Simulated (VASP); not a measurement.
Set up this calculation in VASP 6.6.1, as the native input.

| Quantity | Value |
| --- | --- |
| Task | single point |
| Functional | PBE |
| Potentials or basis | VASP PAW PBE potentials, release 64 (Cd, Se, S) |
| Cutoff | 520 eV |
| k mesh | 6 × 6 × 2 |
| Occupations | gaussian, width 0.02 eV |
| Spin | no spin polarisation |
| Dipole correction | no |
| Further INCAR settings | ALGO = Normal; EDIFF = 1e-07; NBANDS = 66 |

The structure of Cd3SeS2 lies in POSCAR:

```
Cd3SeS2
1.0
    4.2575171198      0.0000000289      0.0000000000
   -2.1287585849      3.6871179684      0.0000000000
    0.0000000000      0.0000000000     20.8188328000
Cd Se S
6 2 4
Direct
    0.3333333333      0.6666666667      0.0016690000
    0.3333333333      0.6666666667      0.3394170000
    0.3333333333      0.6666666667      0.6634450000
    0.6666666667      0.3333333333      0.1776180000
    0.6666666667      0.3333333333      0.5014240000
    0.6666666667      0.3333333333      0.8254670000
    0.3333333333      0.6666666667      0.1303450000
    0.6666666667      0.3333333333      0.9545090000
    0.3333333333      0.6666666667      0.4630300000
    0.3333333333      0.6666666667      0.7870790000
    0.6666666667      0.3333333333      0.3009550000
    0.6666666667      0.3333333333      0.6250430000
```

The input as run:

INCAR

```
SYSTEM = Cd3SeS2
PREC = Accurate ; ENCUT = 520
EDIFF = 1E-7 ; ISMEAR = 0
SIGMA = 0.02 ; LREAL = .False.
LASPH = .True. ; NELM = 100
ALGO = Normal ; ISIF = 2
LWAVE = .False. ; LCHARG = .True.
GGA = PE ; LELF = .True.
LVHAR = .True. ; NBANDS = 66
```

KPOINTS

```
regular mesh
0
Gamma
  6 6 2
  0 0 0
```

Potentials or basis: VASP PAW PBE potentials, release 64 (Cd, Se, S).

Command:

```bash
$ cat potpaw_PBE.64/Cd/POTCAR potpaw_PBE.64/Se/POTCAR potpaw_PBE.64/S/POTCAR > POTCAR
$ mpirun -np 1 vasp_std > vasp.out
```

Results of the run:

```yaml
Pressure: 0.3 GPa
Largest_force: 0.004 eV/Å
Band_gap_on_the_k_mesh: 0.64 eV
```

Caveat: semilocal functionals underestimate gaps, and a narrow one can read as zero.

Run time: 3.6 min on 1 thread of Intel(R) Xeon(R) 6975P-C (Granite Rapids) (shared host), peak memory 0.54 GiB.
